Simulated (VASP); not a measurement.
## Pt: single point with r2SCAN

Pt:

```
Pt
1.0
     1.91101    1.91101    0.00000
    -1.91101    1.91101    0.00000
     0.00000    0.00000    3.82201
Pt
2
Cartesian
  0.0000 0.0000 0.0000
  0.0000 1.9110 1.9110
```

This cell differs from its parent crystal: equal strain along all axes, cell held: -3.0 %.

| Item | Value |
| --- | --- |
| Program | VASP 6.6.1 |
| Task | single point |
| Functional | r2SCAN |
| Potentials or basis | VASP PAW PBE potentials, release 64 (Pt) |
| Cutoff | 520 eV |
| k mesh | 18 × 18 × 14 |
| Occupations | gaussian, width 0.1 eV |
| Spin | no spin polarisation |
| Dipole correction | no |
| Further INCAR settings | ALGO = Normal; EDIFF = 1e-06; NBANDS = 17 |

* Pressure: 33.0 GPa
* Band gap on the k mesh: zero (bands 10 and 11 overlap by 2.01 eV)

Levels at points of the mesh, in eV from the Fermi level:
```
           k point  band 6  band 7  band 8  band 9  band 10  band 11  band 12  band 13  band 14  band 15
(0.00, 0.00, 0.00)   -4.44   -1.97   -1.97   -0.04     0.61     0.61     1.80    10.27    12.29    12.29
(0.50, 0.00, 0.00)   -4.98   -3.08   -3.08   -2.04    -2.04     2.19     2.19    11.94    11.94    14.47
(0.50, 0.50, 0.00)   -0.04    0.61    0.61    0.61     0.61     1.80     1.80    10.27    10.27    12.29
(0.00, 0.00, 0.50)   -3.57   -2.51   -2.51   -2.51    -2.51    -1.07    -1.07    18.75    18.75    18.75
(0.50, 0.00, 0.50)   -4.56   -0.63   -0.63    0.05     0.05     0.05     0.05     6.82     6.82    14.88
(0.50, 0.50, 0.50)   -5.33   -2.42   -2.42    0.62     0.62     8.13     8.13     9.14     9.14     9.14
```

Run time: 5.2 min on 1 thread of Intel(R) Xeon(R) Platinum 8488C (Sapphire Rapids), on a shared host, peak memory 0.28 GiB.

Caveat: the cell differs from its parent crystal (equal strain along all axes, cell held: -3.0 %); the cell stands under pressure; the PAW data sets were made with another functional, which shifts forces and pressure a little; spin-orbit coupling is left out, which moves the levels of the heavy elements.
